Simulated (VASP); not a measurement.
The system is Co.

```
Co
1.0
     2.39957    0.00000    0.00000
    -1.19978    2.07809    0.00000
     0.00000    0.00000    3.86569
Co
2
Direct
  0.33333 0.66667 0.25000
  0.66667 0.33333 0.75000
```

Base run:

| Property | Result |
| --- | --- |
| Program | VASP 6.6.1 |
| Functional | LDA |
| Potentials or basis | VASP PAW LDA potentials, release 64 (Co) |
| Cutoff | 600 eV |
| k mesh | 15 × 15 × 8 |
| Occupations | gaussian, width 1 eV |
| Spin | no spin polarisation |

Its results: band gap on the k mesh zero (bands 9 and 10 overlap by 1.75 eV); pressure 6.8 GPa.

Problem. The run is repeated on the same cell with these changes: occupations from gaussian, width 1 eV to methfessel-paxton, width 0.01 eV. What comes out?

Solution. Band gap on the k mesh zero (bands 9 and 10 overlap by 1.74 eV); pressure -2.1 GPa.

Caveats: the run has no spin polarisation; the cell stands under pressure (at least some runs); so wide a smearing shifts energies and pressures (at least some runs).

Of two timed runs behind this (LDA single point; inputs of 2 atoms), the shorter needed 35 s of wall time and the longer 42 s, on one MPI rank of AMD EPYC (Zen 4) or Intel Xeon 8481C. Launch command: `mpirun -np 1 vasp_std > vasp.out`. The hosts were shared with other jobs, which can slow a run.
